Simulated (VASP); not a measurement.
Set up this calculation in VASP 6.6.1, as the native input.

| Property | Result |
| --- | --- |
| Task | single point |
| Functional | PBEsol |
| Dispersion | D3(BJ) |
| Potentials or basis | VASP PAW PBE potentials, release 64 (Se) |
| Cutoff | 500 eV |
| k mesh | 21 × 21 × 21 |
| Occupations | gaussian, width 0.1 eV |
| Spin | no spin polarisation |
| Dipole correction | no |
| Further INCAR settings | ALGO = Normal; EDIFF = 1e-06; NBANDS = 9 |

The structure of Se lies in POSCAR:

```
Se
1.0
    1.9491679363      1.1253526327      1.5915232988
   -1.9491679363      1.1253526327      1.5915232988
    0.0000000000     -2.2507052655      1.5915232988
Se
1
Direct
    0.0000000000      0.0000000000      0.0000000000
```

This isn't the form of Se at room conditions, which is trigonal, of chains.

The input as run:

INCAR

```
  ALGO = Normal
  EDIFF = 1E-6
  ENCUT = 500
  GGA = PS
  GGA_COMPAT = F
  ISIF = 2
  ISMEAR = 0
  IVDW = 12
  LASPH = T
  LCHARG = F
  LREAL = F
  LWAVE = F
  NBANDS = 9
  NELM = 120
  PREC = Accurate
  SIGMA = 0.1
```

KPOINTS

```
k-points
0
Gamma
  21 21 21
```

Potentials or basis: VASP PAW PBE potentials, release 64 (Se).

Command:

```bash
$ cat potpaw_PBE.64/Se/POTCAR > POTCAR
$ mpirun -np 1 vasp_std > vasp.out
```

It gave:

```json
{
 "Pressure": "0.1 GPa",
 "Band gap on the k mesh": "zero (bands 3 and 4 overlap by 6.72 eV)",
 "Dispersion energy per atom": "-0.359 eV"
}
```

Caveat: the PAW data sets were made with another functional, which shifts forces and pressure a little.

Run time: 88 s on 1 thread of Intel Xeon 8481C, with other jobs on the host, peak memory 0.26 GiB.
